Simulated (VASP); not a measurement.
**C: single point with r2SCAN**

The system is C.

```
CELL_PARAMETERS angstrom
2.45589 0.00000 0.00000
-1.22795 2.12686 0.00000
0.00000 0.00000 6.97929
ATOMIC_POSITIONS crystal
C 0.00000 0.00000 0.00250
C 0.00000 0.00000 0.50250
C 0.33333 0.66667 0.00250
C 0.66667 0.33333 0.50250
```

This cell differs from its parent crystal: strain -0.0100 x Voigt [0, 0, 1, 0, 0, 0].

| Quantity | Value |
| --- | --- |
| Program | VASP 6.6.1 |
| Task | single point |
| Functional | r2SCAN |
| Potentials or basis | VASP PAW PBE potentials, release 64 (C) |
| Cutoff | 520 eV |
| k mesh | 24 × 24 × 8 |
| Occupations | gaussian, width 0.15 eV |
| Spin | no spin polarisation |

```yaml
Pressure: 0.7 GPa
Band_gap_on_the_k_mesh: zero (bands 8 and 9 overlap by 0.02 eV)
```

Stress tensor (GPa, compression positive):
```
0.98 0.00 0.00
0.00 0.98 0.00
0.00 0.00 0.14
```

Levels at points of the mesh, in eV from the Fermi level:
| k point | band 6 | band 7 | band 8 | band 9 | band 10 | band 11 |
| --- | --- | --- | --- | --- | --- | --- |
| (0.00, 0.00, 0.00) | -3.21 | -3.19 | -3.19 | 4.10 | 8.72 | 8.72 |
| (0.50, 0.00, 0.00) | -6.80 | -2.86 | -2.28 | 1.61 | 2.24 | 7.63 |
| (0.00, 0.00, 0.50) | -3.20 | -3.20 | -3.20 | 6.56 | 6.56 | 8.74 |
| (0.50, 0.00, 0.50) | -6.82 | -2.53 | -2.53 | 1.77 | 1.77 | 7.78 |

It took 6.3 min on 1 thread of Intel(R) Xeon(R) Platinum 8488C (Sapphire Rapids), with other jobs on the host, peak memory 0.24 GiB.

Caveat: the cell differs from its parent crystal (strain -0.0100 x Voigt [0, 0, 1, 0, 0, 0]); the PAW data sets were made with another functional, which shifts forces and pressure a little.
